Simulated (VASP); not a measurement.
Here is a VASP 6.6.1 calculation.

Contents of INCAR:

```
  PREC = Accurate
  ENCUT = 500
  EDIFF = 1E-6
  ISMEAR = 1
  SIGMA = 0.1
  LREAL = F
  LASPH = T
  NELM = 120
  ALGO = Normal
  ISIF = 2
  LWAVE = F
  LCHARG = T
  GGA = PS
  LELF = T
  LVHAR = T
  NBANDS = 12
  GGA_COMPAT = F
```

The input KPOINTS:

```
Automatic mesh
0
Gamma
  11 11 11
```

POSCAR

```
In
1.0
   -1.6292891937      1.6292891937      2.4028920193
    1.6292891937     -1.6292891937      2.4028920193
    1.6292891937      1.6292891937     -2.4028920193
In
1
Direct
    0.0000000000      0.0000000000      0.0000000000
```

Potentials or basis: VASP PAW PBE potentials, release 64 (In_d).

Run with:

```console
$ cat potpaw_PBE.64/In_d/POTCAR > POTCAR
$ mpirun -np 1 vasp_std > vasp.out
```

(1) What does it give for the band gap on the k mesh?

(2) What does it give for the pressure?

Answers

(1) zero (an odd number of electrons rules out a gap without spin polarisation).

(2) 0.0 GPa.

Caveat: the PAW data sets were made with another functional, which shifts forces and pressure a little; spin-orbit coupling is left out, which moves the levels of the heavy elements.

Cost: the PBEsol single point behind this needed 13 s of wall time on one MPI rank of Intel Xeon 8481C. The host was shared with other jobs.
